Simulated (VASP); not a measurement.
Input of a VASP 6.6.1 run:

Contents of INCAR:

```
SYSTEM = BH3
PREC = Accurate
ENCUT = 520
EDIFF = 1E-7
ISMEAR = 0
SIGMA = 0.05
LREAL = .False.
LASPH = .True.
NELM = 80
ALGO = Normal
ISIF = 2
LWAVE = .False.
LCHARG = .False.
LDIPOL = .True.
IDIPOL = 3
DIPOL = 0.5 0.5 0.594
GGA = PE
IVDW = 12
NBANDS = 16
```

The input KPOINTS:

```
regular mesh
0
Gamma
  3 3 1
  0 0 0
```

Contents of POSCAR:

```
BH3
1.0
    5.9085268334      0.0000000000      0.0000000000
    0.0000000000      6.5169368715      0.0000000000
    0.0000000000      0.0000000000     26.7281649889
B H
2 6
Direct
    0.4408041235      0.2294533641      0.6119371009
    0.5945953172      0.0548462753      0.5767135260
    0.5540971297      0.2499513633      0.5692777928
    0.4915945366      0.0327134761      0.6198296977
    0.5350562031      0.3289622927      0.6432240879
    0.2427120743      0.2453258081      0.6037951606
    0.7931673378      0.0268372069      0.5819295981
    0.4900493216     -0.0476142731      0.5468979480
```

Potentials or basis: VASP PAW PBE potentials, release 64 (B, H).

Command:

```bash
$ cat potpaw_PBE.64/B/POTCAR potpaw_PBE.64/H/POTCAR > POTCAR
$ mpirun -np 1 vasp_std > vasp.out
```

Predict the dispersion energy per atom.

-0.014 eV.

Estimate the largest force.

0.781 eV/Å.

Estimate the gap between the frontier levels.

5.64 eV, direct.

Forces in eV/Å, atoms in the order of the input:
```
B    0.061  0.003  0.126
B   -0.113 -0.645 -0.425
H   -0.051  0.012  0.085
H   -0.038  0.233  0.017
H   -0.033  0.065  0.008
H   -0.017  0.010  0.031
H    0.028  0.120  0.081
H    0.163  0.202  0.077
```

Time and hardware: the PBE+D3(BJ) single point behind this (8 atoms in its input) needed 1.7 min of wall time on one MPI rank of Intel Xeon 6975P-C (Granite Rapids). The host was shared with other jobs, which can slow a run.
